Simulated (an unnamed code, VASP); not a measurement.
## Two plane-wave programs on CdS

Contents of POSCAR:

```
CdS
1.0
    4.4949933313      0.0000000000      0.0000000000
   -2.2474966656      3.8927784147      0.0000000000
    0.0000000000      0.0000000000      5.8608550515
Cd S
2 2
Direct
    0.3333333333      0.6666666667      0.2500000000
    0.6666666667      0.3333333333      0.7500000000
    0.6666666667      0.3333333333      0.2500000000
    0.3333333333      0.6666666667      0.7500000000
```

The input INCAR.step1:

```
PREC = Accurate
ENCUT = 520
ISMEAR = 0
SIGMA = 0.01
LREAL = False
LASPH = True
NELM = 60
NBANDS = 26
GGA = PE
ALGO = Normal
EDIFF = 1E-4
LWAVE = True
LCHARG = False
```

INCAR.step2

```
PREC = Accurate
ENCUT = 520
EDIFF = 1E-7
ISMEAR = 0
SIGMA = 0.01
LREAL = False
LASPH = True
NELM = 60
ALGO = Normal
ISIF = 2
LWAVE = False
LCHARG = False
METAGGA = R2SCAN
LMIXTAU = True
NBANDS = 26
ISTART = 1
```

File KPOINTS:

```
regular mesh
0
Gamma
  6 6 4
```

Input for the unnamed code:

```yaml
crystal:
  lattice:
    - [4.4949933313, 0.0, 0.0]
    - [-2.2474966656, 3.8927784147, 0.0]
    - [0.0, 0.0, 5.8608550515]
  atoms:
    - { symbol: Cd, position: [0.3333333333, 0.6666666667, 0.25] }
    - { symbol: Cd, position: [0.6666666667, 0.3333333333, 0.75] }
    - { symbol: S, position: [0.6666666667, 0.3333333333, 0.25] }
    - { symbol: S, position: [0.3333333333, 0.6666666667, 0.75] }
kpoints:
  mp_grid: { grid: [6, 6, 4] }
hamiltonian:
  xc: r2scan
scf:
  occupations: { method: fixed }
  n_extra_bands: 5
output:
  forces: true
  stress: true
  eigenvalues: true
```

Alike in both runs: task single point; functional r2SCAN; k mesh 6 × 6 × 4; no spin polarisation.

|  | VASP | unnamed code |
| --- | --- | --- |
| version | VASP 6.6.1 | unnamed code |
| potentials or method | VASP PAW PBE potentials, release 64 (Cd, S) | plane waves, PAW |
| plane-wave cutoff (eV) | 520 | 500 |
| occupations | gaussian, width 0.01 eV | fixed |
| valence electrons in the cell | 36 | 52 |

|  | VASP | unnamed code | unnamed code less VASP |
| --- | --- | --- | --- |
| gap on the k mesh at the Fermi level (eV) | 1.37 | 1.38 | +0.011 |
| pressure (GPa) | -3.1 | -3.3 | -0.28 |
| traceless stress, the component that is largest in VASP (GPa) | 0.50 | 0.54 | +0.033 |

VASP's potentials were made for PBE, not for r2SCAN. VASP's potentials hold 36 valence electrons a cell and the unnamed code's 52, so a difference there can come from the potentials and not from the codes.

Run times:

- unnamed code: 5.4 s of wall time on 2 threads of an Arm Neoverse V1, started by `dft run input.yaml --threads 2 --pin off --max-ram 2764MiB --backend cpu --events-out ev --progress --plain --runs-dir out`.

Each run was timed once on a host shared with other jobs, which can slow it. A time includes anything else that the run computed. The unnamed code was a development build.
